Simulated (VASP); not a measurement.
**CuGe4: single point with PBE**

System: CuGe4, a slab with vacuum.

```
Ge Cu
1.0
     4.07405    0.00000    0.00000
     0.00000    4.07405    0.00000
     0.00000    0.00000   19.85576
Ge Cu
4 1
Direct
  0.00000 0.50000 0.20145
  0.00000 0.00000 0.27400
  0.50000 0.00000 0.34937
  0.50000 0.50000 0.42082
  0.50000 0.50000 0.53445
```

```
Program             : VASP 6.6.1
Task                : single point
Functional          : PBE
Potentials or basis : VASP PAW PBE potentials, release 64 (Ge_d, Cu)
Cutoff              : 520 eV
k mesh              : 7 × 7 × 1
Occupations         : gaussian, width 0.1 eV
Spin                : no spin polarisation
```

* Largest force: 0.272 eV/Å
* Band gap on the k mesh: zero (an odd number of electrons rules out a gap without spin polarisation)

Forces in eV/Å, atoms in the order of the input:
```
Ge   0.000  0.000 -0.106
Ge   0.000  0.000  0.138
Ge   0.000  0.000  0.225
Ge   0.000  0.000 -0.272
Cu   0.000  0.000  0.015
```

Levels at points of the mesh, in eV from the Fermi level:
```tsv
k point	band 29	band 30	band 31	band 32	band 33	band 34	band 35	band 36	band 37	band 38
(0.00, 0.00, 0.00)	-1.85	-1.76	-1.59	-1.38	-0.46	0.68	1.12	1.69	1.87	1.93
```

It took 7.9 min on 1 thread of AMD EPYC 7R43 64-Core Processor (Zen 3), with other jobs on the host, peak memory 0.41 GiB.

Caveat: an odd number of electrons without spin polarisation forces a metal; a magnetic or distorted state may lie lower.
